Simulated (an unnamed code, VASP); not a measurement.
# YTlO2 in VASP and in the unnamed code

```
Y Tl O
1.0
     1.75623    1.01396    5.85051
    -1.75623    1.01396    5.85051
     0.00000   -2.02792    5.85051
Y Tl O
1 1 2
Cartesian
  0.0000 0.0000 8.7758
  0.0000 0.0000 0.0000
  0.0000 0.0000 13.6144
  0.0000 0.0000 3.9371
```

Change from the starting cell: strain -0.1000 x Voigt [0, 0, 1, 0, 0, 0], atoms carried along.

Alike in both runs: task single point; functional LDA; k mesh 9 × 9 × 9; occupations gaussian, width 0.05 eV; no spin polarisation.

```csv
,VASP,unnamed code
version,VASP 6.6.1,unnamed code
potentials or method,"VASP PAW LDA potentials, release 64 (Y_sv, Tl_d, O)","scalar-relativistic, plane waves, PAW"
plane-wave cutoff (eV),520,420
valence electrons in the cell,36,36
```

|  | VASP | unnamed code | unnamed code less VASP |
| --- | --- | --- | --- |
| gap on the k mesh at the Fermi level (eV) | 1.83 | 1.84 | +0.012 |
| least direct gap on the mesh (eV) | 2.01 | 2.04 | +0.021 |
| pressure (GPa) | 1.4 | 1.2 | -0.20 |
| traceless stress, the component that is largest in VASP (GPa) | 6.27 | 6.31 | +0.040 |
| rms of the force components (eV/Å) | 0.068 | 0.064 | -0.0033 |

LDA's correlation is that of Perdew and Zunger in VASP and of Perdew and Wang (1992) in the unnamed code. Atom by atom the forces differ by 0.003 eV/Å (rms over components).

Spin-orbit coupling is off throughout.
